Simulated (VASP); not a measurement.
Wanted: the native input for a VASP 6.6.1 run.

```
Task                   : single point
Functional             : BLYP
Potentials or basis    : VASP PAW PBE potentials, release 64 (Co)
Cutoff                 : 520 eV
k mesh                 : 16 × 16 × 11
Occupations            : fermi-dirac, width 0.1 eV
Spin                   : no spin polarisation
Dipole correction      : no
Further INCAR settings : ALGO = Normal; EDIFF = 1e-06; NBANDS = 16
```

The structure of Co lies in POSCAR:

```
Co
1.0
   -2.2694007593      2.2694188103      1.2915546026
    2.2694188103     -2.2694007593      1.2915546026
    2.2703553565      2.2703553565     -1.2915215422
Co
2
Direct
    0.0000023959      0.9999976041      1.0000000000
    0.7499976041      0.2500023959      0.5000000000
```

The input as run:

INCAR

```
PREC = Accurate
ENCUT = 520
EDIFF = 1E-6
ISMEAR = -1
SIGMA = 0.1
LREAL = F
LASPH = T
NELM = 60
ALGO = Normal
ISIF = 2
LWAVE = F
LCHARG = F
GGA = B5
ALDAX = 1.0
AGGAX = 1.0
AGGAC = 1.0
ALDAC = 0.0
NBANDS = 16
```

KPOINTS

```
regular mesh
0
Gamma
  16 16 11
```

Potentials or basis: VASP PAW PBE potentials, release 64 (Co).

The run is started by

```bash
$ cat potpaw_PBE.64/Co/POTCAR > POTCAR
$ mpirun -np 1 vasp_std > vasp.out
```

It gave:

```
Pressure               : -15.4 GPa
Band gap on the k mesh : zero (bands 9 and 10 overlap by 1.02 eV)
```

Caveat: the cell stands under tension; the PAW data sets were made with another functional, which shifts forces and pressure a little; the run has no spin polarisation.

It took 8.2 min on 1 thread of Intel Xeon 8259CL, with other jobs on the host, peak memory 0.39 GiB.
